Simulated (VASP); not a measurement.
Here is a VASP 6.6.1 calculation.

Contents of INCAR:

```
SYSTEM = In
PREC     = Accurate       ! precision mode
ENCUT    = 520            ! plane-wave cutoff, eV
EDIFF    = 1E-6           ! SCF threshold, eV
ISMEAR   = -1             ! smearing method
SIGMA    = 0.05           ! smearing width, eV
LREAL    = .FALSE.        ! projectors in reciprocal space
LASPH    = .TRUE.         ! aspherical terms in the spheres
NELM     = 80             ! most SCF steps
ALGO     = Normal         ! electronic algorithm
ISIF     = 2              ! what is computed and relaxed
LWAVE    = .FALSE.        ! write WAVECAR
LCHARG   = .FALSE.        ! write CHGCAR
LDIPOL   = .TRUE.       
IDIPOL   = 3            
DIPOL    = 0.5 0.5 0.500
GGA      = PE             ! functional
NBANDS   = 48             ! bands
KPAR     = 2
```

KPOINTS

```
regular mesh
0
G
  6 6 1
  0 0 0
```

File POSCAR:

```
In
1.0
    5.8896467936      0.0000000000      0.0000000000
    0.0000000000      5.5377386214      0.0000000000
    0.0000000000      0.0000000000     19.4004000000
In
6
Direct
    0.3333333330      0.7500000000      0.4123629110
    0.6666666670      0.2500000000      0.4123629110
    0.8333333330      0.7500000000      0.5000000000
    0.1666666670      0.2500000000      0.5000000000
    0.3333333330      0.7500000000      0.5876370890
    0.6666666670      0.2500000000      0.5876370890
```

Potentials or basis: VASP PAW PBE potentials, release 64 (In_d).

Command:

```sh
$ cat potpaw_PBE.64/In_d/POTCAR > POTCAR
$ mpirun -np 2 vasp_std > vasp.out
```

(1) What does it give for the band gap on the k mesh?

(2) Predict the largest force.

## Answers

(1) zero (bands 39 and 40 overlap by 0.82 eV).

(2) 0.144 eV/Å.

Caveat: spin-orbit coupling is left out, which moves the levels of the heavy elements.

Timing: the PBE single point behind this (6 atoms in its input) needed 5.9 min of wall time on 2 MPI ranks of AMD EPYC 7R32 (Zen 2). The host was shared, so the time is rough.
